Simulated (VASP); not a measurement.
A run of VASP 6.6.1:

Contents of INCAR:

```
  PREC = Accurate
  ENCUT = 520
  EDIFF = 1E-6
  ISMEAR = -1
  SIGMA = 0.1
  LREAL = False
  LASPH = True
  NELM = 150
  ALGO = Normal
  ISIF = 2
  LWAVE = False
  LCHARG = True
  ISPIN = 2
  MAGMOM = 2 2 0 0 0 0
  LORBIT = 11
  NUPDOWN = 4.0
  LMAXMIX = 4
  LDAU = True
  LDAUTYPE = 2
  LDAUL = 2 -1
  LDAUU = 6.2 0
  LDAUJ = 0 0
  LDAUPRINT = 1
  GGA = PS
  LELF = True
  LVHAR = True
  NBANDS = 39
```

KPOINTS

```
regular mesh
0
Gamma
  8 8 2
```

Contents of POSCAR:

```
WSe2
1.0
    3.2899984500      0.0000000000      0.0000000000
   -1.6449992300      2.8492222400      0.0000000000
    0.0000000000      0.0000000000     12.9700000000
W Se
2 4
Direct
    0.3333333300      0.6666666700      0.2500000000
    0.6666666700      0.3333333300      0.7500000000
    0.3333333300      0.6666666700      0.6210000000
    0.6666666700      0.3333333300      0.1210000000
    0.3333333300      0.6666666700      0.8790000000
    0.6666666700      0.3333333300      0.3790000000
```

Potentials or basis: VASP PAW PBE potentials, release 64 (W_sv, Se).

Command:

```bash
$ cat potpaw_PBE.64/W_sv/POTCAR potpaw_PBE.64/Se/POTCAR > POTCAR
$ mpirun -np 1 vasp_std > vasp.out
```

Hardware: 1 thread of Intel Xeon 8259CL, on a shared host.

Question: Estimate the wall time of this run.

Answer: Wall time 3.5 min on 1 thread of Intel Xeon 8259CL (shared host), peak memory 0.35 GiB. Counts: scf iterations 16, k points 20.
